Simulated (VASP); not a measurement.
A run of VASP 6.6.1:

INCAR

```
  ALGO = Normal
  DIPOL = 0.5 0.5 0.500
  EDIFF = 1E-6
  ENCUT = 400
  GGA = PE
  GGA_COMPAT = False
  IDIPOL = 3
  ISIF = 2
  ISMEAR = 0
  IVDW = 12
  LASPH = True
  LCHARG = False
  LDIPOL = True
  LREAL = False
  LWAVE = False
  NBANDS = 19
  NELM = 120
  NELMDL = -8
  PREC = Accurate
  SIGMA = 0.02
```

Contents of KPOINTS:

```
k-points
0
Gamma
  12 12 1
```

File POSCAR:

```
ZrTeSe
1.0
    3.7750079481      0.0000000000      0.0000000000
   -1.8875039741      3.2692527826      0.0000000000
    0.0000000000      0.0000000000     32.0000000000
Zr Se Te
1 1 1
Direct
    0.0000000000      0.0000000000      0.5041438928
    0.3333333333      0.6666666667      0.5532336897
    0.3333333333      0.6666666667      0.4426224174
```

Potentials or basis: VASP PAW PBE potentials, release 64 (Zr_sv, Se, Te).

Launch:

```console
$ cat potpaw_PBE.64/Zr_sv/POTCAR potpaw_PBE.64/Se/POTCAR potpaw_PBE.64/Te/POTCAR > POTCAR
$ mpirun -np 1 vasp_std > vasp.out
```

Hardware: 1 thread of Intel(R) Xeon(R) Platinum 8259CL CPU @ 2.50GHz (Skylake/Cascade Lake), on a shared host.

Question: How long does it take, and how much memory?

Answer: Wall time 4.5 min on 1 thread of Intel(R) Xeon(R) Platinum 8259CL CPU @ 2.50GHz (Skylake/Cascade Lake), with other jobs on the host, peak memory 0.49 GiB. Counts: scf iterations 26, k points 19.
